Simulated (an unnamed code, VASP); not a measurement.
NbW2 in VASP and in the unnamed code

```
Nb W
1.0
     5.40701    0.00000    0.00000
     0.00000    5.40701    0.00000
     0.00000    0.00000    3.48266
Nb W
2 4
Direct
  0.00000 0.00000 0.00000
  0.50000 0.50000 0.50000
  0.30600 0.30600 0.00000
  0.19400 0.80600 0.50000
  0.69400 0.69400 0.00000
  0.80600 0.19400 0.50000
```

Alike in both runs: task single point; functional PBE; k mesh 4 × 4 × 6; occupations gaussian, width 0.1 eV; no spin polarisation.

```csv
,VASP,unnamed code
version,VASP 6.6.1,unnamed code
potentials or method,"VASP PAW PBE potentials, release 64 (Nb_sv, W_sv)","scalar-relativistic, plane waves, PAW"
plane-wave cutoff (eV),520,420
valence electrons in the cell,82,82
```

|  | VASP | unnamed code | unnamed code less VASP |
| --- | --- | --- | --- |
| gap on the k mesh at the Fermi level (eV) | none | none | - |
| rms of the force components (eV/Å) | 1.361 | 1.324 | -0.0373 |

Atom by atom the forces differ by 0.037 eV/Å (rms over components). A gap of «none» marks a metal or a gap that the smearing closes. With one functional, cell and mesh, what is left measures potentials, basis and numerics.

Spin-orbit coupling is off throughout.

Time and hardware:

- unnamed code: 3 s of wall time on 1 thread of an Intel Xeon 6975P-C (Granite Rapids), started by `dft run input.yaml --threads 1 --pin off --max-ram 2560MiB --backend cpu --events-out ev --progress --plain --runs-dir out`.

Each time is that of a single run on a shared host, so it is rough. A time includes anything else that the run computed. The unnamed code was a development build.
